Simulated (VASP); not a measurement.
A run of VASP 6.6.1 is set up as follows.

The input POSCAR:

```
Mo
1.0
   -1.5238700000      1.5238700000      1.5474350000
    1.5238700000     -1.5238700000      1.5474350000
    1.5238700000      1.5238700000     -1.5474350000
Mo
1
Direct
    0.0000000000      0.0000000000      0.0000000000
```

Contents of INCAR.step1:

```
  PREC = Accurate
  ENCUT = 520
  ISMEAR = 0
  SIGMA = 0.15
  LREAL = F
  LASPH = T
  NELM = 100
  NBANDS = 13
  GGA = PE
  ALGO = Normal
  EDIFF = 1E-4
  LWAVE = T
  LCHARG = F
```

INCAR.step2

```
  PREC = Accurate
  ENCUT = 520
  EDIFF = 1E-6
  ISMEAR = 0
  SIGMA = 0.15
  LREAL = F
  LASPH = T
  NELM = 100
  ALGO = Normal
  ISIF = 2
  LWAVE = F
  LCHARG = F
  METAGGA = R2SCAN
  LMIXTAU = T
  NBANDS = 13
  ISTART = 1
```

Contents of KPOINTS:

```
regular mesh
0
Gamma
  22 22 22
```

Potentials or basis: VASP PAW PBE potentials, release 64 (Mo_sv).

Run with:

```sh
$ cat potpaw_PBE.64/Mo_sv/POTCAR > POTCAR
$ cp INCAR.step1 INCAR
$ mpirun -np 1 vasp_std > vasp.out
$ cp INCAR.step2 INCAR
$ mpirun -np 1 vasp_std > vasp.out
```

Q: Predict the pressure.

A: 28.8 GPa.

Q: Estimate the band gap on the k mesh.

A: Zero (bands 7 and 8 overlap by 6.10 eV).

Stress tensor (GPa, compression positive):
```
30.82  0.00  0.00
 0.00 30.82  0.00
 0.00  0.00 24.84
```

Caveat: the cell differs from its parent crystal (strain -0.030 along x and y, -0.015 along z); the stress differs along the axes, from 25 to 31 GPa; the PAW data sets were made with another functional, which shifts forces and pressure a little.

The r2SCAN single point behind this took 6.5 min of wall time on one MPI rank of Intel Xeon Platinum 8488C (Sapphire Rapids). The host was shared, so the time is rough.
